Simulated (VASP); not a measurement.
# TiSi (Fm-3m) in VASP: further runs, part 2 of 2

VASP 6.6.1. The steps go on from the part before.

## (5) Single point, PBE

This run uses another cell than the first one, of 16.81 Å³/atom, 1.020 times its volume.

Contents of INCAR:

```
SYSTEM = TiSi
ALGO = Normal ; EDIFF = 1E-6
ENCUT = 500 ; GGA = PE
GGA_COMPAT = .False. ; ISIF = 2
ISMEAR = 0 ; LASPH = .True.
LCHARG = .False. ; LREAL = .False.
LWAVE = .False. ; NBANDS = 15
NELM = 120 ; PREC = Accurate
SIGMA = 0.1
```

Contents of KPOINTS:

```
k-points
0
Gamma
  6 6 6
  0 0 0
```

Contents of POSCAR:

```
TiSi
1.0
    0.0000000000      2.5617779050      2.5617779050
    2.5617779050      0.0000000000      2.5617779050
    2.5617779050      2.5617779050      0.0000000000
Ti Si
1 1
Direct
    0.0000000000      0.0000000000      0.0000000000
    0.5000000000      0.5000000000      0.5000000000
```

Potentials or basis: VASP PAW PBE potentials, release 64 (Ti_sv, Si).

Run with:

```sh
> cat potpaw_PBE.64/Ti_sv/POTCAR potpaw_PBE.64/Si/POTCAR > POTCAR
> mpirun -np 1 vasp_std > vasp.out
```

OUTCAR:

```text
SYSTEM = TiSi
   EDIFF = 1E-6
   ENCUT = 500
   GGA = PE
   ISIF = 2
   ISMEAR = 0
   LASPH = .True.
   LREAL = .False.
   NELM = 120
   PREC = Accurate

 ion  position               nearest neighbor table
   1  0.000  0.000  0.000-   2 2.56   2 2.56   2 2.56   2 2.56   2 2.56   2 2.56
   2  0.500  0.500  0.500-   1 2.56   1 2.56   1 2.56   1 2.56   1 2.56   1 2.56

  LATTYP: Found a face centered cubic cell.
 ALAT       =     5.1235558100

  Lattice vectors:

 A1 = (   0.0000000000,   2.5617779050,   2.5617779050)
 A2 = (   2.5617779050,   0.0000000000,   2.5617779050)
 A3 = (   2.5617779050,   2.5617779050,   0.0000000000)

Analysis of symmetry for initial positions (statically):
=====================================================================
 Subroutine PRICEL returns:
 Original cell was already a primitive cell.

 Routine SETGRP: Setting up the symmetry group for a
 face centered cubic supercell.

 Subroutine GETGRP returns: Found 48 space group operations
 (whereof 48 operations were pure point group operations)
 out of a pool of 48 trial point group operations.

[... 167 lines left out ...]
      5      -2.0626      2.00000
      6       8.0802      0.54285
      7       8.0802      0.54284
      8       8.0802      0.54281
      9       8.3873      0.00000
     10       8.3873      0.00000
     11      11.2598      0.00000
     12      11.2598      0.00000
     13      11.2598      0.00000
     14      17.9226      0.00000
[... 257 lines left out ...]
      2     -25.1610      2.00000
      3     -25.1373      2.00000
      4     -25.1267      2.00000
      5       1.1661      2.00000
      6       4.8119      2.00000
      7       5.6143      2.00000
      8       6.4537      2.00000
      9       9.4298      0.00000
     10       9.9877      0.00000
     11      10.1018      0.00000
     12      10.1037      0.00000
     13      11.0634      0.00000
     14      16.1706      0.00000
     15      17.0014      0.00000

------------------------ aborting loop because EDIFF is reached ----------------------------------------

  FORCE on cell =-STRESS in cart. coord.  units (eV):
  Direction    XX          YY          ZZ          XY          YZ          ZX
  --------------------------------------------------------------------------------------
  -------------------------------------------------------------------------------------
  Total       -0.4380761     -0.4380761     -0.4380761     -0.0000000      0.0000000     -0.0000000
  in kB      -20.8740007    -20.8740007    -20.8740007     -0.0000000      0.0000000     -0.0000000
  external PRESSURE =     -20.8740007 kB  Pullay stress =       0.0000000 kB

 VOLUME and BASIS-vectors are now :
 -----------------------------------------------------------------------------
  energy-cutoff  :      500.00
  volume of cell :       33.62
      direct lattice vectors                 reciprocal lattice vectors
     0.000000000  2.561777905  2.561777905    -0.195176951  0.195176951  0.195176951
     2.561777905  0.000000000  2.561777905     0.195176951 -0.195176951  0.195176951
     2.561777905  2.561777905  0.000000000     0.195176951  0.195176951 -0.195176951

 POSITION                                       TOTAL-FORCE (eV/Angst)
 -----------------------------------------------------------------------------------
      0.00000      0.00000      0.00000         0.000000      0.000000     -0.000000
      2.56178      2.56178      2.56178         0.000000      0.000000      0.000000
 -----------------------------------------------------------------------------------
    total drift:                               -0.000000      0.000000      0.000000

  FREE ENERGIE OF THE ION-ELECTRON SYSTEM (eV)
  ---------------------------------------------------
  free  energy   TOTEN  =       -14.1285254413 eV

  energy  without entropy=      -14.1236563315  energy(sigma->0) =      -14.12609089
```

OSZICAR:

```text
N       E                     dE             d eps       ncg     rms          rms(c)
DAV:   1     0.109749686317E+03    0.10975E+03   -0.75294E+03   480   0.108E+03
DAV:   2    -0.105860264804E+02   -0.12034E+03   -0.11489E+03   501   0.300E+02
DAV:   3    -0.164903358544E+02   -0.59043E+01   -0.57797E+01   729   0.645E+01
DAV:   4    -0.166439550656E+02   -0.15362E+00   -0.15351E+00   526   0.912E+00
DAV:   5    -0.166469894827E+02   -0.30344E-02   -0.30343E-02   720   0.124E+00    0.118E+01
DAV:   6    -0.143637818235E+02    0.22832E+01   -0.75885E+00   636   0.369E+01    0.466E+00
DAV:   7    -0.141390371284E+02    0.22474E+00   -0.14411E+00   494   0.147E+01    0.268E+00
DAV:   8    -0.141722306218E+02   -0.33193E-01   -0.19134E-01   566   0.585E+00    0.165E+00
DAV:   9    -0.141283789864E+02    0.43852E-01   -0.69307E-02   509   0.384E+00    0.330E-01
DAV:  10    -0.141286948348E+02   -0.31585E-03   -0.30029E-03   592   0.455E-01    0.334E-01
DAV:  11    -0.141287911736E+02   -0.96339E-04   -0.24885E-04   543   0.131E-01    0.150E-01
DAV:  12    -0.141285244666E+02    0.26671E-03   -0.46167E-04   560   0.303E-01    0.606E-02
DAV:  13    -0.141285263839E+02   -0.19173E-05   -0.20668E-05   571   0.386E-02    0.340E-02
DAV:  14    -0.141285254413E+02    0.94262E-06   -0.19260E-06   569   0.150E-02
   1 F= -.14128525E+02 E0= -.14126091E+02  d E =-.486911E-02
```

stdout:

```text
POSCAR found type information on POSCAR TiSi
 POSCAR found :  2 types and       2 ions
 scaLAPACK will be used
 LDA part: xc-table for (Slater+PW92), standard interpolation
 POSCAR, INCAR and KPOINTS ok, starting setup
 FFT: planning ... GRIDC
 FFT: planning ... GRID_SOFT
 FFT: planning ... GRID
 WAVECAR not read
 entering main loop
```

Run time: 8.6 s. Hardware: 1 thread of Intel Xeon Platinum 8375C at 2.90GHz (Ice Lake), shared host; peak memory 0.15 GiB.

What came out:

```yaml
Free_energy: -14.1285 eV
Pressure: -2.1 GPa
Band_gap_on_the_k_mesh: zero (band 8 reaches 8.38 eV, above the bottom of band 9 at 7.93 eV)
```

## (6) Summary

```csv
cell,gap on the mesh (eV),pressure (GPa)
"a = 3.599 Å, angles 60.0°, 2 atoms",none,0.2
"a = 3.575 Å, angles 60.0°, 2 atoms",none,2.6
"a = 3.623 Å, angles 60.0°, 2 atoms",none,-2.1
```

Alike in all rows: task single point; level PBE; potentials or basis VASP PAW PBE potentials, release 64 (Ti_sv, Si); no spin polarisation; k mesh 6 × 6 × 6; cutoff (eV) 500; smearing gaussian 0.1 eV.

Total energies depend on the potentials used, so only differences within one code and one set of settings carry meaning.
